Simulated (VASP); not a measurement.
## HfS2: single point with PBE

HfS2, a slab with vacuum:

```
CELL_PARAMETERS angstrom
3.61364 0.00000 0.00000
-1.80682 3.12950 0.00000
0.00000 0.00000 23.94000
ATOMIC_POSITIONS crystal
S 0.33333 0.66667 0.30237
S 0.66667 0.33333 0.42466
Hf 0.00000 0.00000 0.36351
```

* Program: VASP 6.6.1
* Task: single point
* Functional: PBE
* Potentials or basis: VASP PAW PBE potentials, release 64 (S, Hf_pv)
* Cutoff: 400 eV
* k mesh: 12 × 12 × 1
* Occupations: gaussian, width 0.04 eV
* Spin: no spin polarisation

```json
{
  "Largest force": "0.066 eV/Å",
  "Band gap on the k mesh": "1.19 eV (least direct gap 2.07 eV)"
}
```

Forces on the atoms (eV/Å):
```
S    0.000  0.000  0.066
S    0.000  0.000 -0.066
Hf   0.000  0.000  0.000
```

Levels at points of the mesh, in eV from the valence-band top:
```csv
k point,band 8,band 9,band 10,band 11,band 12,band 13,band 14,band 15
"(0.00, 0.00, 0.00)",-2.57,-0.96,0.00,0.00,2.07,2.07,2.73,5.31
"(0.50, 0.00, 0.00)",-2.40,-2.35,-1.34,-1.04,1.19,4.18,4.29,6.23
```

Wall time 76 s on 1 thread of Intel Xeon 8481C, on a shared host, peak memory 0.28 GiB.

Caveat: spin-orbit coupling is left out, which moves the levels of the heavy elements.
